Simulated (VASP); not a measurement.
# GaGe in VASP: notebook

The runs below take GaGe through single point, relaxation of cell and atoms, with PBE, PBEsol.

All numbers are computed with VASP 6.6.1; they aren't measurements. Logs are shortened: lines on timing, memory, paths and dates and some standing lists are left out, and cuts for length are marked.

### 1 The cell of the first run

The structure is tetragonal, space group I-4m2 (No. 119). Conventional cell: a = 4.098 Å, b = 4.098 Å, c = 5.912 Å, α = 90.00°, β = 90.00°, γ = 90.00°. Within 3.3 Å of Ge (site symmetry -4m2) lie 4 Ga at 2.53 Å. Within 3.3 Å of Ga (site symmetry -4m2) lie 4 Ge at 2.53 Å.

### 2 Single point, PBE

Input file INCAR:

```
  ALGO = Normal
  EDIFF = 1E-6
  ENCUT = 500
  GGA = PE
  GGA_COMPAT = False
  ISIF = 2
  ISMEAR = -1
  LASPH = True
  LCHARG = True
  LELF = True
  LREAL = False
  LVHAR = True
  LWAVE = False
  NBANDS = 20
  NELM = 120
  PREC = Accurate
  SIGMA = 0.05
```

Input file KPOINTS:

```
k-points
0
Gamma
  7 7 7
```

Input file POSCAR:

```
GaGe
1.0
    0.0000000000      2.8978440000      2.9558008800
    2.8978440000      0.0000000000      2.9558008800
    2.8978440000      2.8978440000      0.0000000000
Ge Ga
1 1
Direct
    0.0000000000      0.0000000000      0.0000000000
    0.2500000000      0.2500000000      0.2500000000
```

Potentials or basis: VASP PAW PBE potentials, release 64 (Ge_d, Ga_d).

Run with:

```console
> cat potpaw_PBE.64/Ge_d/POTCAR potpaw_PBE.64/Ga_d/POTCAR > POTCAR
> mpirun -np 1 vasp_std > vasp.out
```

OUTCAR:

```text
EDIFF = 1E-6
   ENCUT = 500
   GGA = PE
   ISIF = 2
   ISMEAR = -1
   LASPH = True
   LREAL = False
   NELM = 120
   PREC = Accurate

 ion  position               nearest neighbor table
   1  0.000  0.000  0.000-   2 2.53   2 2.53   2 2.53   2 2.53
   2  0.250  0.250  0.250-   1 2.53   1 2.53   1 2.53   1 2.53

  LATTYP: Found a body centered tetragonal cell.
 ALAT       =     4.0981702864
 C/A-ratio  =     1.4424978336

  Lattice vectors:

 A1 = (  -2.8978440000,   0.0000000000,   2.9558008800)
 A2 = (   2.8978440000,   0.0000000000,   2.9558008800)
 A3 = (   0.0000000000,   2.8978440000,  -2.9558008800)

Analysis of symmetry for initial positions (statically):
=====================================================================
 Subroutine PRICEL returns:
 Original cell was already a primitive cell.

 Routine SETGRP: Setting up the symmetry group for a
 body centered tetragonal supercell.

 Subroutine GETGRP returns: Found  8 space group operations
 (whereof  8 operations were pure point group operations)
 out of a pool of 16 trial point group operations.

The static configuration has the point symmetry D_2d.

Analysis of symmetry for dynamics (positions and initial velocities):
=====================================================================
 Subroutine PRICEL returns:
 Original cell was already a primitive cell.

 Routine SETGRP: Setting up the symmetry group for a
 body centered tetragonal supercell.

 Subroutine GETGRP returns: Found  8 space group operations
 (whereof  8 operations were pure point group operations)
 out of a pool of 16 trial point group operations.

The dynamic configuration has the point symmetry D_2d.

 Subroutine INISYM returns: Found  8 space group operations
 (whereof  8 operations are pure point group operations),
 and found     1 'primitive' translations

----------------------------------------------------------------------------------------

                                     Primitive cell

  volume of cell :      49.6427

  direct lattice vectors                    reciprocal lattice vectors
     0.000000000  2.897844000  2.955800880    -0.172542069  0.172542069  0.169158891
[... 77 lines left out ...]
   PREC   = accura    normal or accurate (medium, high low for compatibility)
   ISTART =      0    job   : 0-new  1-cont  2-samecut
   ICHARG =      2    charge: 1-file 2-atom 10-const
   ISPIN  =      1    spin polarized calculation?
   LNONCOLLINEAR =      F non collinear calculations
   LSORBIT =      F    spin-orbit coupling
   LASPH  =      T    aspherical Exc in radial PAW
   ENCUT  =  500.0 eV  36.75 Ry    6.06 a.u.   7.55  7.55  7.47*2*pi/ulx,y,z
   NELM   =    120;   NELMIN=  2; NELMDL= -5     # of ELM steps
   EDIFF  = 0.1E-05   stopping-criterion for ELM
   LREAL  =      F    real-space projection
   EDIFFG = 0.1E-04   stopping-criterion for IOM
   NSW    =      0    number of steps for IOM
   IBRION =     -1    ionic relax: 0-MD 1-quasi-New 2-CG
   NFREE  =      0    steps in history (QN), initial steepest desc. (CG)
   ISIF   =      2    stress and relaxation
   ISYM   =      2    0-nonsym 1-usesym 2-fastsym
   POTIM  = 0.5000    time-step for ionic-motion
   TEBEG  =    0.0;   TEEND  =   0.0 temperature during run
   PSTRESS=    0.0 pullay stress
   NELECT =      27.0000    total number of electrons
   NUPDOWN=      -1.0000    fix difference up-down
   EMIN   =  10.00;   EMAX   =-10.00  energy-range for DOS
   EFERMI =   0.00;   METHOD = LEGACY
   ISMEAR =    -1;   SIGMA  =   0.05  broadening in eV -4-tet -1-fermi 0-gaus
   EFERMI_NEDOS =   21; number of points for ismear=-14 and -15
   IALGO  =     38    algorithm
   IMIX   =      4    mixing-type and parameters
     AMIX     =   0.40;   BMIX     =  1.00
     AMIX_MAG =   1.60;   BMIX_MAG =  1.00
  volume/ion in A,a.u.               =      24.82       167.50
  Fermi-wavevector in a.u.,A,eV,Ry     =   1.336322  2.525282 24.296682  1.785756
  Thomas-Fermi vector in A             =   2.464957
   LORBIT       =      0    0 simple, 1 ext, 2 COOP (PROOUT), +10 PAW based schemes
   GGA     = PE    functional components
   LHFCALC =     F    Hartree Fock is set to
   AEXX    =    0.0000 exact exchange contribution
   IVDW    =     0    specifies the selected vdW correction
   LEPSILON=     F    determine dielectric tensor
   LRPA    =     F    only Hartree local field effects (RPA)
 non-spin polarized calculation
  energy-cutoff  :      500.00
  volume of cell :       49.64
 maximum number of plane-waves:      1287
 NGX is ok and might be reduce to    30

 number of electron      26.9999999 magnetization

 Free energy of the ion-electron system (eV)
  ---------------------------------------------------
  ext. energy  EPLUGINS =         0.00000000
  ---------------------------------------------------
  free energy    TOTEN  =        -7.08833336 eV

  energy without entropy =       -7.07280014  energy(sigma->0) =       -7.08056675

 E-fermi :   2.8841     XC(G=0):  -9.4649

 val. band max:        2.8803871885   @ k =   0.2857   0.1429   0.0000
 cond. band min:       2.8892087911   @ k =   0.2857   0.0000   0.1429
 fundamental gap:      0.0088216026
 Fermi energy:         2.8841391700

 k-point     1 :       0.0000    0.0000    0.0000
  band No.  band energies     occupation
      1     -21.0340      2.00000
      2     -21.0286      2.00000
      3     -21.0286      2.00000
      4     -21.0160      2.00000
      5     -21.0085      2.00000
      6     -11.4179      2.00000
[... 541 lines left out ...]
     19      12.5052      0.00000
     20      14.3096      0.00000

 [... further k-points ...]

------------------------ aborting loop because EDIFF is reached ----------------------------------------

  FORCE on cell =-STRESS in cart. coord.  units (eV):
  Direction    XX          YY          ZZ          XY          YZ          ZX
  --------------------------------------------------------------------------------------
  -------------------------------------------------------------------------------------
  Total       -0.2496945     -0.2496945     -0.1433562      0.0000000      0.0000000     -0.0000000
  in kB       -8.0586892     -8.0586892     -4.6267043      0.0000000      0.0000000     -0.0000000
  external PRESSURE =      -6.9146942 kB  Pullay stress =       0.0000000 kB

 VOLUME and BASIS-vectors are now :
 -----------------------------------------------------------------------------
  energy-cutoff  :      500.00
  volume of cell :       49.64
      direct lattice vectors                 reciprocal lattice vectors
     0.000000000  2.897844000  2.955800880    -0.172542069  0.172542069  0.169158891
     2.897844000  0.000000000  2.955800880     0.172542069 -0.172542069  0.169158891
     2.897844000  2.897844000  0.000000000     0.172542069  0.172542069 -0.169158891

 POSITION                                       TOTAL-FORCE (eV/Angst)
 -----------------------------------------------------------------------------------
      0.00000      0.00000      0.00000        -0.000000     -0.000000     -0.000000
      1.44892      1.44892      1.47790         0.000000      0.000000      0.000000
 -----------------------------------------------------------------------------------
    total drift:                               -0.000000     -0.000000      0.000003

  FREE ENERGIE OF THE ION-ELECTRON SYSTEM (eV)
  ---------------------------------------------------
  free  energy   TOTEN  =        -7.0883333627 eV

  energy  without entropy=       -7.0728001429  energy(sigma->0) =       -7.08056675
```

stdout:

```text
POSCAR found type information on POSCAR GeGa
 POSCAR found :  2 types and       2 ions
 scaLAPACK will be used
 LDA part: xc-table for (Slater+PW92), standard interpolation
 POSCAR, INCAR and KPOINTS ok, starting setup
 FFT: planning ... GRIDC
 FFT: planning ... GRID_SOFT
 FFT: planning ... GRID
 WAVECAR not read
 entering main loop
```

Wall time 17 s (1 thread of Intel Xeon 8481C, shared host); peak memory 0.19 GiB.

What came out:

| Item | Value |
| --- | --- |
| Free energy | -7.0883 eV |
| Pressure | -0.7 GPa |
| Band gap on the k mesh | zero (an odd number of electrons rules out a gap without spin polarisation) |

Caveat: an odd number of electrons without spin polarisation forces a metal; a magnetic or distorted state may lie lower.

### 3 Single point, PBE

This run uses another cell than the first one, of 24.33 Å³/atom.

Input file INCAR:

```
SYSTEM = GaGe
PREC     = Accurate       ! precision mode
ENCUT    = 500            ! plane-wave cutoff, eV
EDIFF    = 1E-6           ! SCF threshold, eV
ISMEAR   = 0              ! smearing method
SIGMA    = 0.024          ! smearing width, eV
LREAL    = .False.        ! projectors in reciprocal space
LASPH    = .True.         ! aspherical terms in the spheres
NELM     = 120            ! most SCF steps
ALGO     = Normal         ! electronic algorithm
ISIF     = 2              ! what is computed and relaxed
LWAVE    = .False.        ! write WAVECAR
LCHARG   = .False.        ! write CHGCAR
GGA      = PE             ! functional
NBANDS   = 20             ! bands
GGA_COMPAT= .False.
```

Input file KPOINTS:

```
regular mesh
0
Gamma
  8 8 8
  0 0 0
```

Input file POSCAR:

```
GaGe
1.0
    0.0000000000      2.8978440000      2.8978440000
    2.8978440000      0.0000000000      2.8978440000
    2.8978440000      2.8978440000      0.0000000000
Ge Ga
1 1
Direct
    0.0000000000      0.0000000000      0.0000000000
    0.2500000000      0.2500000000      0.2500000000
```

Potentials or basis: VASP PAW PBE potentials, release 64 (Ge_d, Ga_d).

Run with:

```console
> cat potpaw_PBE.64/Ge_d/POTCAR potpaw_PBE.64/Ga_d/POTCAR > POTCAR
> mpirun -np 1 vasp_std > vasp.out
```

Wall time 23 s (1 thread of Intel Xeon 8481C, shared host); peak memory 0.18 GiB.

The run converged. Its results:

- Free energy: -7.0929 eV
- Pressure: 0.2 GPa
- Band gap on the k mesh: zero (an odd number of electrons rules out a gap without spin polarisation)

Levels at points of the mesh, in eV from the Fermi level:
```
           k point  band 11  band 12  band 13  band 14  band 15  band 16  band 17  band 18
(0.00, 0.00, 0.00)   -10.57     1.65     1.65     1.65     2.03     4.33     4.33     4.33
(0.50, 0.00, 0.00)    -8.61    -5.40     0.35     0.35     2.03     5.32     5.32     8.17
(0.50, 0.50, 0.00)    -7.55    -5.84    -1.28    -1.28     2.30     2.40    10.99    10.99
```

Caveat: an odd number of electrons without spin polarisation forces a metal; a magnetic or distorted state may lie lower.

### 4 Single point, PBEsol

This run uses another cell than the first one, of 18.64 Å³/atom.

Input file INCAR:

```
SYSTEM = GaGe
PREC = Accurate
ENCUT = 500
EDIFF = 1E-6
ISMEAR = -1
SIGMA = 0.05
LREAL = .False.
LASPH = .True.
NELM = 120
ALGO = Normal
ISIF = 2
LWAVE = .False.
LCHARG = .False.
GGA = PS
NBANDS = 20
GGA_COMPAT = .False.
```

Input file KPOINTS:

```
Automatic mesh
0
Gamma
  8 8 8
  0 0 0
```

Input file POSCAR:

```
GaGe
1.0
    0.0000000000      2.6512577809      2.6512577809
    2.6512577809      0.0000000000      2.6512577809
    2.6512577809      2.6512577809      0.0000000000
Ge Ga
1 1
Direct
    0.0000000000      0.0000000000      0.0000000000
    0.2500000000      0.2500000000      0.2500000000
```

Run with:

```console
> cat potpaw_PBE.64/Ge_d/POTCAR potpaw_PBE.64/Ga_d/POTCAR > POTCAR
> mpirun -np 1 vasp_std > vasp.out
```

Run time: 20 s. Hardware: 1 thread of Intel Xeon 8481C, shared host; peak memory 0.16 GiB.

The run converged. Its results:

```
Free energy            : -7.4547 eV
Pressure               : 20.1 GPa
Band gap on the k mesh : zero (an odd number of electrons rules out a gap without spin polarisation)
```

Levels at points of the mesh, in eV from the Fermi level:
| k point | band 11 | band 12 | band 13 | band 14 | band 15 | band 16 | band 17 | band 18 |
| --- | --- | --- | --- | --- | --- | --- | --- | --- |
| (0.00, 0.00, 0.00) | -12.27 | 2.30 | 2.30 | 2.30 | 4.85 | 4.94 | 4.94 | 4.94 |
| (0.50, 0.00, 0.00) | -9.47 | -6.48 | 0.51 | 0.51 | 3.45 | 5.91 | 5.91 | 8.60 |
| (0.50, 0.50, 0.00) | -8.03 | -6.61 | -1.74 | -1.74 | 2.31 | 2.57 | 13.77 | 13.77 |

Caveat: the cell stands under pressure; the PAW data sets were made with another functional, which shifts forces and pressure a little; an odd number of electrons without spin polarisation forces a metal; a magnetic or distorted state may lie lower.

### 5 Relaxation of cell and atoms, PBEsol, target pressure 20 GPa, at which the enthalpy is minimised

This run uses another cell than the first one, of 24.33 Å³/atom.

Input file INCAR:

```
SYSTEM = GaGe
PREC = Accurate
ENCUT = 500
EDIFF = 1E-7
ISMEAR = -1
SIGMA = 0.05
LREAL = .FALSE.
LASPH = .TRUE.
NELM = 120
ALGO = Normal
ISIF = 3
LWAVE = .FALSE.
LCHARG = .FALSE.
GGA = PS
IBRION = 2
NSW = 80
EDIFFG = -0.02
PSTRESS = 200.0
GGA_COMPAT = .FALSE.
NELMIN = 4
```

Input file KPOINTS:

```
Automatic mesh
0
G
  8 8 8
  0 0 0
```

Input file POSCAR:

```
GaGe
1.0
    0.0000000000      2.8978440000      2.8978440000
    2.8978440000      0.0000000000      2.8978440000
    2.8978440000      2.8978440000      0.0000000000
Ge Ga
1 1
Direct
    0.0000000000      0.0000000000      0.0000000000
    0.2500000000      0.2500000000      0.2500000000
```

Run with:

```console
> cat potpaw_PBE.64/Ge_d/POTCAR potpaw_PBE.64/Ga_d/POTCAR > POTCAR
> mpirun -np 1 vasp_std > vasp.out
```

It took 1.8 min on 1 thread of Intel Xeon 8481C, shared host; peak memory 0.19 GiB.

Results (log left out):

| Property | Result |
| --- | --- |
| Free energy | -7.4499 eV |
| Relaxed volume | 18.61 Å³/atom |
| Relaxed cell | a = 3.748 Å, b = 3.748 Å, c = 3.748 Å, α = 60.00°, β = 60.00°, γ = 60.00° |
| Space group after relaxing (to 0.1 Å) | F-43m (No. 216) |
| Energy change on relaxing (the run minimises the enthalpy) | +224.8 meV/atom |
| Ionic steps | 5 |
| Pressure after relaxing | 20.2 GPa |
| Band gap on the k mesh | zero (an odd number of electrons rules out a gap without spin polarisation) |

The path:
```tsv
step	energy change (eV)	largest force (eV/Å)	pressure (GPa)	volume (Å³)
1	0.0000	0.0000	-2.45	48.67
2	2.9671	0.0000	83.80	28.39
3	0.3750	0.0000	17.95	37.85
4	0.4244	0.0000	19.39	37.42
5	0.4497	0.0000	20.17	37.22
```

Final structure:
```
CELL_PARAMETERS angstrom
0.00000 2.65001 2.65001
2.65001 0.00000 2.65001
2.65001 2.65001 0.00000
ATOMIC_POSITIONS crystal
Ge 0.00000 0.00000 0.00000
Ga 0.25000 0.25000 0.25000
```

Levels at points of the mesh, in eV from the Fermi level:
```
           k point  band 12  band 13  band 14  band 15  band 16  band 17
(0.00, 0.00, 0.00)     2.30     2.30     2.30     4.87     4.95     4.95
(0.50, 0.00, 0.00)    -6.49     0.51     0.51     3.46     5.91     5.91
(0.50, 0.50, 0.00)    -6.61    -1.74    -1.74     2.31     2.57    13.79
```

Caveat: the cell is relaxed towards a set pressure, so the run minimises the enthalpy, not the energy; the volume moved by over 15 % at a fixed basis, so the end points are rough; the PAW data sets were made with another functional, which shifts forces and pressure a little; an odd number of electrons without spin polarisation forces a metal; a magnetic or distorted state may lie lower.

### 6 Single point, PBE

This run uses another cell than the first one, of 25.31 Å³/atom.

Input file INCAR:

```
PREC     = Accurate       # precision mode
ENCUT    = 500            # plane-wave cutoff, eV
EDIFF    = 1E-6           # SCF threshold, eV
ISMEAR   = -1             # smearing method
SIGMA    = 0.05           # smearing width, eV
LREAL    = False          # projectors in reciprocal space
LASPH    = True           # aspherical terms in the spheres
NELM     = 120            # most SCF steps
ALGO     = Normal         # electronic algorithm
ISIF     = 2              # what is computed and relaxed
LWAVE    = False          # write WAVECAR
LCHARG   = False          # write CHGCAR
GGA      = PE             # functional
NBANDS   = 20             # bands
GGA_COMPAT= False
```

Input file KPOINTS:

```
Automatic mesh
0
Gamma
  7 7 7
```

Input file POSCAR:

```
GaGe
1.0
    0.0000000000      2.8978440000      3.0137577600
    2.8978440000      0.0000000000      3.0137577600
    2.8978440000      2.8978440000      0.0000000000
Ge Ga
1 1
Direct
    0.0000000000      0.0000000000      0.0000000000
    0.2500000000      0.2500000000      0.2500000000
```

Potentials or basis: VASP PAW PBE potentials, release 64 (Ge_d, Ga_d).

Run with:

```console
> cat potpaw_PBE.64/Ge_d/POTCAR potpaw_PBE.64/Ga_d/POTCAR > POTCAR
> mpirun -np 1 vasp_std > vasp.out
```

Run time: 32 s. Hardware: 1 thread of Intel Xeon 8481C, shared host; peak memory 0.19 GiB.

Results (log left out):

```
Free energy            : -7.0834 eV
Pressure               : -1.6 GPa
Band gap on the k mesh : zero (an odd number of electrons rules out a gap without spin polarisation)
```

Stress tensor (GPa, compression positive):
```
-1.67  0.00  0.00
 0.00 -1.67  0.00
 0.00  0.00 -1.34
```

Levels at points of the mesh, in eV from the Fermi level:
```csv
k point,band 10,band 11,band 12,band 13,band 14,band 15,band 16,band 17,band 18,band 19
"(0.00, 0.00, 0.00)",-14.23,-10.27,1.48,1.72,1.74,1.74,4.29,4.29,4.42,7.57
```

Caveat: an odd number of electrons without spin polarisation forces a metal; a magnetic or distorted state may lie lower.

### 7 Summary

| task | level | cell | k mesh | smearing | gap on the mesh (eV) | pressure (GPa) |
| --- | --- | --- | --- | --- | --- | --- |
| single point | PBE | a = 4.139, b = 4.139, c = 4.098 Å, angles 60.3, 60.3, 59.3°, 2 atoms | 7 × 7 × 7 | fermi-dirac 0.05 eV | none | -0.7 |
| single point | PBE | a = 4.098 Å, angles 60.0°, 2 atoms | 8 × 8 × 8 | gaussian 0.024 eV | none | 0.2 |
| single point | PBEsol | a = 3.749 Å, angles 60.0°, 2 atoms | 8 × 8 × 8 | fermi-dirac 0.05 eV | none | 20.1 |
| relaxation of cell and atoms | PBEsol | relaxed to 20 GPa from a = 4.098 Å, angles 60.0°, 2 atoms | 8 × 8 × 8 | fermi-dirac 0.05 eV | none | 20.2 |
| single point | PBE | a = 4.181, b = 4.181, c = 4.098 Å, angles 60.7, 60.7, 58.7°, 2 atoms | 7 × 7 × 7 | fermi-dirac 0.05 eV | none | -1.6 |

Alike in all rows: potentials or basis VASP PAW PBE potentials, release 64 (Ge_d, Ga_d); no spin polarisation; cutoff (eV) 500.

Caveats: an odd number of electrons without spin polarisation forces a metal; a magnetic or distorted state may lie lower; the PAW data sets were made with another functional, which shifts forces and pressure a little (at least some runs); the cell stands under pressure (at least some runs); the cell is relaxed towards a set pressure, so the run minimises the enthalpy, not the energy (at least some runs); the volume moved by over 15 % at a fixed basis, so the end points are rough (at least some runs).

Absolute energies hang on the potentials; compare differences alone.

The gap in the log of VASP goes by the Fermi energy; the results here count the filled bands.